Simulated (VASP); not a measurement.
Input of a VASP 6.6.1 run:

INCAR

```
SYSTEM = TiAu
ALGO = Normal
EDIFF = 1E-6
ENCUT = 520
GGA = PS
ISIF = 2
ISMEAR = -1
ISPIN = 2
LASPH = .TRUE.
LCHARG = .FALSE.
LMAXMIX = 4
LORBIT = 11
LREAL = .FALSE.
LWAVE = .FALSE.
MAGMOM = 1 0
NBANDS = 22
NELM = 150
PREC = Accurate
SIGMA = 0.05
```

KPOINTS

```
k-points
0
G
  9 9 9
  0 0 0
```

Contents of POSCAR:

```
TiAu
1.0
    3.2789440000      0.0000000000      0.0000000000
    0.0000000000      3.2789440000      0.0000000000
    0.0000000000      0.0000000000      3.2789440000
Ti Au
1 1
Direct
    0.4850000000      0.4850000000      0.4850000000
    0.0150000000      0.0150000000      0.0150000000
```

Potentials or basis: VASP PAW PBE potentials, release 64 (Ti_sv, Au).

Run with:

```bash
$ cat potpaw_PBE.64/Ti_sv/POTCAR potpaw_PBE.64/Au/POTCAR > POTCAR
$ mpirun -np 1 vasp_std > vasp.out
```

Task: Predict the net moment.

Result: 0.82 μB per cell.

Task: Predict the site moments.

Result: Ti +0.60; Au +0.05 μB.

Task: What does it give for the largest force?

Result: 0.356 eV/Å.

Task: Estimate the pressure.

Result: -6.0 GPa.

Stress tensor (GPa, compression positive):
```
-6.02  0.59  0.59
 0.59 -6.02  0.59
 0.59  0.59 -6.02
```

Caveat: the cell differs from its parent crystal (shortest bond scaled by 0.94); the PAW data sets were made with another functional, which shifts forces and pressure a little.

Cost: the PBEsol single point behind this (2 atoms in its input) took 67 s of wall time on one MPI rank of Intel Xeon Platinum 8259CL (Skylake/Cascade Lake). The host was shared with other jobs.
